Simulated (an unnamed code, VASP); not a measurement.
**Two plane-wave programs on HfO2**

```
O Hf
1.0
     3.60456    0.00000    0.00000
    -1.80228    3.12164    0.00000
     0.00000    0.00000   25.30088
O Hf
8 4
Direct
  0.00000 0.00000 0.29643
  0.33333 0.66667 0.35459
  0.66667 0.33333 0.41276
  0.00000 0.00000 0.47092
  0.33333 0.66667 0.52908
  0.66667 0.33333 0.58724
  0.00000 0.00000 0.64541
  0.33333 0.66667 0.70357
  0.66667 0.33333 0.32551
  0.33333 0.66667 0.44184
  0.00000 0.00000 0.55816
  0.66667 0.33333 0.67449
```

Alike in both runs: task relaxation of the atoms; functional PBE; k mesh 9 × 9 × 1; occupations gaussian, width 0.05 eV; no spin polarisation.

|  | VASP | unnamed code |
| --- | --- | --- |
| version | VASP 6.6.1 | unnamed code |
| potentials or method | VASP PAW PBE potentials, release 64 (O, Hf_pv) | scalar-relativistic, plane waves, PAW |
| plane-wave cutoff (eV) | 520 | 420 |
| valence electrons in the cell | 88 | 152 |

```tsv
	VASP	unnamed code	unnamed code less VASP
gap on the k mesh at the Fermi level, each at its own relaxed structure (eV)	4.08	4.05	-0.030
```

VASP's potentials hold 88 valence electrons a cell and the unnamed code's 152, so a difference there can come from the potentials and not from the codes. The unnamed code's warnings: xc potential rough in thin density.

Spin-orbit coupling is off throughout.

Run times:

|  | VASP | unnamed code |
| --- | --- | --- |
| wall time | not given | 243 s |
| run on | 2 cores (one MPI rank each) | 1 thread |
| processor | Intel Xeon Platinum 8488C (Sapphire Rapids) | Arm Neoverse V1 |
| launch command | `mpirun -np 2 vasp_std > vasp.out` | `dft run input.yaml --threads 1 --pin off --max-ram 2560MiB --backend cpu --events-out ev --progress --plain --runs-dir out` |

Each run was timed once on a shared host, so it is rough. The unnamed code's time covers its whole relaxation, of 5 steps. The unnamed code was a development build.
